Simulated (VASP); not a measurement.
Input of a VASP 6.6.1 run:

Contents of INCAR:

```
SYSTEM = TiCl4
PREC     = Accurate       ! precision mode
ENCUT    = 400            ! plane-wave cutoff, eV
EDIFF    = 1E-6           ! SCF threshold, eV
ISMEAR   = 0              ! smearing method
SIGMA    = 0.005          ! smearing width, eV
LREAL    = .FALSE.        ! projectors in reciprocal space
LASPH    = .TRUE.         ! aspherical terms in the spheres
NELM     = 120            ! most SCF steps
ALGO     = Normal         ! electronic algorithm
ISIF     = 2              ! what is computed and relaxed
LWAVE    = .FALSE.        ! write WAVECAR
LCHARG   = .FALSE.        ! write CHGCAR
GGA      = PE             ! functional
ISYM     = 0            
NBANDS   = 28             ! bands
GGA_COMPAT= .FALSE.      
NELMDL   = -8
```

File KPOINTS:

```
regular mesh
0
G
  1 1 1
  0 0 0
```

POSCAR

```
TiCl4
1.0
   15.0000000000      0.0000000000      0.0000000000
    0.0000000000     15.5000000000      0.0000000000
    0.0000000000      0.0000000000     16.0000000000
Cl Ti
4 1
Direct
    0.5009687788      0.4984025844      0.3635622916
    0.6368910563      0.4999579764      0.5463417144
    0.4315915659      0.6158167788      0.5437859987
    0.4305509919      0.3858221751      0.5463106389
    0.4999976071      0.5000004853      0.4999993565
```

Potentials or basis: VASP PAW PBE potentials, release 64 (Cl, Ti_sv).

Launch:

```console
$ cat potpaw_PBE.64/Cl/POTCAR potpaw_PBE.64/Ti_sv/POTCAR > POTCAR
$ mpirun -np 1 vasp_gam > vasp.out
```

**Question.** What does it give for the gap between the frontier levels?

**Answer.** 3.64 eV.

Timing: the PBE single point behind this (5 atoms in its input) took 3.3 min on one MPI rank of Intel Xeon Platinum 8488C (Sapphire Rapids). The host was shared with other jobs, which can slow a run.
